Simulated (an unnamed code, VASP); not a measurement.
# Cs: VASP beside the unnamed code

Contents of INCAR:

```
SYSTEM = Cs
ALGO = Normal ; EDIFF = 1E-6
ENCUT = 520 ; GGA = PE
GGA_COMPAT = .FALSE. ; ISIF = 2
ISMEAR = -1 ; LASPH = .TRUE.
LCHARG = .FALSE. ; LORBIT = 11
LORBMOM = .TRUE. ; LREAL = .FALSE.
LSORBIT = .TRUE. ; LWAVE = .FALSE.
MAGMOM = 0 0 0 ; NBANDS = 20
NELM = 150 ; PREC = Accurate
SIGMA = 0.03
```

Contents of KPOINTS:

```
k-points
0
G
  9 9 9
  0 0 0
```

POSCAR

```
Cs
1.0
   -3.1284650614      3.1284650614      3.1284650614
    3.1284650614     -3.1284650614      3.1284650614
    3.1284650614      3.1284650614     -3.1284650614
Cs
1
Direct
    0.0000000000      0.0000000000      0.0000000000
```

Input for the unnamed code:

```yaml
crystal:
  lattice:
    - [-3.1284650614, 3.1284650614, 3.1284650614]
    - [3.1284650614, -3.1284650614, 3.1284650614]
    - [3.1284650614, 3.1284650614, -3.1284650614]
  atoms:
    - { symbol: Cs, position: [0.0, 0.0, 0.0] }
kpoints:
  mp_grid: { grid: [9, 9, 9] }
  band_path:
    path:
      - [0.0, 0.0, 0.0]
      - [0.5, -0.5, 0.5]
      - [0.0, 0.0, 0.5]
      - [0.0, 0.0, 0.0]
      - [0.25, 0.25, 0.25]
      - [0.5, -0.5, 0.5]
      - [0.25, 0.25, 0.25]
      - [0.0, 0.0, 0.5]
    npoints: 5
scf:
  occupations: { method: fermi_dirac, width: 0.03 }
hamiltonian:
  xc: pbe
  pseudopotentials: { kind: all_electron, lapw: { basis_error: 0.001 } }
output:
  forces: true
  stress: true
  eigenvalues: true
magnetization:
  noncollinear: true
  spin_orbit: true
```

Alike in both runs: task single point; functional PBE; k mesh 9 × 9 × 9; occupations fermi-dirac, width 0.03 eV; non-collinear spin, spin-orbit coupling.

```csv
,VASP,unnamed code
version,VASP 6.6.1,unnamed code
potentials or method,"VASP PAW PBE potentials, release 64 (Cs_sv), cutoff 520 eV",all-electron LAPW
```

|  | VASP | unnamed code | unnamed code less VASP |
| --- | --- | --- | --- |
| pressure (GPa) | -0.1 | -0.1 | +0.01 |

The unnamed code ran all-electron here, and VASP with PAW potentials.

Cost of the runs:

|  | VASP | unnamed code |
| --- | --- | --- |
| wall time | not given | 13 s |
| run on | 1 core | 1 thread |
| processor | Intel Xeon Platinum 8375C (Ice Lake) | Arm Neoverse V2 |
| launch command | `mpirun -np 1 vasp_ncl > vasp.out` | `dft run input.yaml --threads 1 --pin off --max-ram 2048MiB --backend cpu --events-out ev --progress --plain --runs-dir out` |

Each time is that of a single run on a shared host, so it is rough. A time includes anything else that the run computed. The unnamed code was a development build. These times show the scale of the cost.
